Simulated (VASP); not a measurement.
SnO, 4 atoms in the cell. The structure is hexagonal, space group P6_3mc (No. 186). The conventional cell has a = 3.298 Å, b = 3.298 Å, c = 9.216 Å, α = 90.00°, β = 90.00°, γ = 120.00°. Within 2.9 Å of Sn (site symmetry 3m) lie 3 O at 2.16 Å. Within 2.9 Å of O (site symmetry 3m) lie 3 Sn at 2.16 Å. 

```yaml
Program: VASP 6.6.1
Task: single point
Functional: PBEsol
Potentials_or_basis: VASP PAW PBE potentials, release 64 (Sn_d, O)
Cutoff: 600 eV
k_mesh: 6 × 6 × 2
Occupations: gaussian, width 0.01 eV
Spin: no spin polarisation
Dipole_correction: no
Further_INCAR_settings: ALGO = Normal; EDIFF = 1e-06; NBANDS = 28
```

Potentials or basis: VASP PAW PBE potentials, release 64 (Sn_d, O).

Run with:

```bash
$ cat potpaw_PBE.64/Sn_d/POTCAR potpaw_PBE.64/O/POTCAR > POTCAR
$ mpirun -np 1 vasp_std > vasp.out
```

Hardware: 1 thread of Intel Xeon 8481C (shared host).

**Question.** Estimate the wall time of this run.

**Answer.** Wall time 47 s on 1 thread of Intel Xeon 8481C, with other jobs on the host, peak memory 0.25 GiB. Counts: scf iterations 14, k points 14.
